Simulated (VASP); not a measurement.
**NaTa3O3: single point with PBE**

NaTa3O3:

```xyz
7
Lattice="2.9234 0.0000 0.0000 -1.4617 2.5317 0.0000 0.0000 0.0000 11.8655" Properties=species:S:1:pos:R:3 pbc="T T T"
Na    0.0000    0.0000   11.8080
Ta    1.4617    0.8439    5.4384
Ta    0.0000    0.0000    8.7225
Ta    0.0000    0.0000    2.9287
O     0.0000    1.6878    7.3695
O     0.0000    1.6878   10.0499
O     1.4617    0.8439    1.5485
```

```yaml
Program: VASP 6.6.1
Task: single point
Functional: PBE
Potentials_or_basis: VASP PAW PBE potentials, release 64 (Na_pv, Ta_pv, O)
Cutoff: 600 eV
k_mesh: 6 × 6 × 2
Occupations: gaussian, width 0.1 eV
Spin: no spin polarisation
```

The pressure is 0.2 GPa, the largest force is 0.060 eV/Å and the band gap on the k mesh is zero (bands 29 and 30 overlap by 0.46 eV).

Forces on the atoms (eV/Å):
```
Na   0.000  0.000 -0.022
Ta   0.000  0.000  0.031
Ta   0.000  0.000  0.007
Ta   0.000  0.000 -0.018
O    0.000  0.000 -0.060
O    0.000  0.000  0.034
O    0.000  0.000  0.028
```

Stress tensor (GPa, compression positive):
```
 0.36  0.00  0.00
 0.00  0.36  0.00
 0.00  0.00 -0.05
```

Levels at points of the mesh, in eV from the Fermi level:
```tsv
k point	band 27	band 28	band 29	band 30	band 31	band 32
(0.00, 0.00, 0.00)	-1.09	-0.24	0.42	0.42	1.00	1.31
(0.50, 0.00, 0.00)	-1.92	-1.63	-0.05	1.87	1.98	3.24
(0.00, 0.00, 0.50)	-1.03	-0.30	0.42	0.42	1.01	1.32
(0.50, 0.00, 0.50)	-1.85	-1.68	-0.06	1.86	1.98	3.23
```

Wall time 60 s on 1 thread of Intel Xeon 8481C (shared host), peak memory 0.24 GiB.

Caveat: the k points lie up to 0.41 Å⁻¹ apart; spin-orbit coupling is left out, which moves the levels of the heavy elements.
